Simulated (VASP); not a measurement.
## MoSeS: single point with PBEsol

The system is MoSeS, a slab with vacuum.

```
S Mo Se
1.0
     3.26626    0.00000    0.00000
    -1.63313    2.82866    0.00000
     0.00000    0.00000   26.00000
S Mo Se
1 1 1
Direct
  0.66667 0.33333 0.29648
  0.33333 0.66667 0.35472
  0.66667 0.33333 0.41927
```

* Program: VASP 6.6.1
* Task: single point
* Functional: PBEsol
* Potentials or basis: VASP PAW PBE potentials, release 64 (S, Mo_sv, Se)
* Cutoff: 400 eV
* k mesh: 12 × 12 × 1
* Occupations: gaussian, width 0.04 eV
* Spin: no spin polarisation

* Largest force: 0.176 eV/Å
* Band gap on the k mesh: 1.39 eV (least direct gap 1.50 eV)

Forces on the atoms (eV/Å):
```
S    0.000  0.000  0.176
Mo   0.000  0.000 -0.149
Se   0.000  0.000 -0.027
```

Levels at points of the mesh, in eV from the valence-band top:
| k point | band 11 | band 12 | band 13 | band 14 | band 15 | band 16 |
| --- | --- | --- | --- | --- | --- | --- |
| (0.00, 0.00, 0.00) | -1.37 | -1.37 | 0.00 | 2.70 | 2.70 | 3.08 |
| (0.50, 0.00, 0.00) | -1.86 | -0.92 | -0.70 | 1.94 | 2.38 | 3.61 |

Run time: 3.9 min on 1 thread of Intel Xeon 8481C, on a shared host, peak memory 0.31 GiB.

Caveat: the PAW data sets were made with another functional, which shifts forces and pressure a little.
